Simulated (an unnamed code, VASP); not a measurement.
# One calculation of Ba, two programs

The input INCAR:

```
  ALGO = Normal
  EDIFF = 1E-7
  ENCUT = 520
  GGA = PS
  ISIF = 2
  ISMEAR = -1
  LASPH = True
  LCHARG = False
  LREAL = False
  LWAVE = False
  NBANDS = 17
  NELM = 60
  PREC = Accurate
  SIGMA = 0.05
```

The input KPOINTS:

```
k-points
0
Gamma
  9 9 9
```

POSCAR

```
Ba
1.0
    0.0000000000      3.4101989255      3.4101989255
    3.4101989255      0.0000000000      3.4101989255
    3.4101989255      3.4101989255      0.0000000000
Ba
2
Direct
   -0.1250000000     -0.1250000000     -0.1250000000
    0.1250000000      0.1250000000      0.1250000000
```

Input for the unnamed code:

```yaml
crystal:
  lattice:
    - [0.0, 3.4101989255, 3.4101989255]
    - [3.4101989255, 0.0, 3.4101989255]
    - [3.4101989255, 3.4101989255, 0.0]
  atoms:
    - { symbol: Ba, position: [-0.125, -0.125, -0.125] }
    - { symbol: Ba, position: [0.125, 0.125, 0.125] }
kpoints:
  mp_grid: { grid: [9, 9, 9] }
scf:
  occupations: { method: fermi_dirac, width: 0.05 }
hamiltonian:
  xc: pbesol
  pseudopotentials: { kind: all_electron, lapw: { basis_error: 0.001 } }
output:
  forces: true
  stress: true
  eigenvalues: true
  populations: true
```

Change from the starting cell: volume scaled by 0.78, LAPW.

Alike in both runs: task single point; functional PBEsol; k mesh 9 × 9 × 9; occupations fermi-dirac, width 0.05 eV; no spin polarisation.

|  | VASP | unnamed code |
| --- | --- | --- |
| version | VASP 6.6.1 | unnamed code |
| potentials or method | VASP PAW PBE potentials, release 64 (Ba_sv), cutoff 520 eV | all-electron LAPW, scalar-relativistic |

The unnamed code gave:

- pressure (GPa): 8.0

**Question.** Which values does VASP return?

**Answer.** Pressure (GPa): 10.1.

VASP's potentials were made for PBE, not for PBEsol. The unnamed code ran all-electron here, and VASP with PAW potentials.

Neither program's run includes spin-orbit coupling.

Cost of the runs:

- unnamed code: 17 s of wall time on 1 thread of an Arm Neoverse V1, started by `dft run input.yaml --threads 1 --pin off --max-ram 2048MiB --backend cpu --events-out ev --progress --plain --runs-dir out`.

Each time is that of a single run on a host shared with other jobs, which can slow it. A time includes anything else that the run computed. The unnamed code was a development build.
